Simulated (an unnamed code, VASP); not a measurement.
**W in VASP and in the unnamed code**

```
W
1.0
     3.13672    0.00000    0.00000
     0.00000    3.13672    0.00000
     0.00000    0.00000    3.13672
W
2
Direct
  0.00000 0.00000 0.00000
  0.50000 0.50000 0.50000
```

Change from the starting cell: equal strain along all axes, cell held, atoms relaxed: -1.0 %.

Alike in both runs: task single point; functional r2SCAN; k mesh 16 × 16 × 16; occupations gaussian, width 0.1 eV; no spin polarisation.

|  | VASP | unnamed code |
| --- | --- | --- |
| version | VASP 6.6.1 | unnamed code |
| potentials or method | VASP PAW PBE potentials, release 64 (W_sv) | scalar-relativistic, plane waves, PAW |
| plane-wave cutoff (eV) | 520 | 500 |
| valence electrons in the cell | 28 | 28 |

```csv
,VASP,unnamed code,unnamed code less VASP
gap on the k mesh at the Fermi level (eV),none,none,-
pressure (GPa),11.8,10.4,-1.42
```

VASP's potentials were made for PBE, not for r2SCAN. A gap of «none» marks a metal or a gap that the smearing closes.

Spin-orbit coupling is off throughout.

Cost of the runs:

- unnamed code: 19 s of wall time on 1 thread of an Intel Xeon at 2.5 GHz (Skylake/Cascade Lake), started by `dft run input.yaml --threads 1 --pin off --max-ram 2560MiB --backend cpu --events-out ev --progress --plain --runs-dir out`.

Each run was timed once on a shared host, so it is rough. A time includes anything else that the run computed. The unnamed code was a development build.
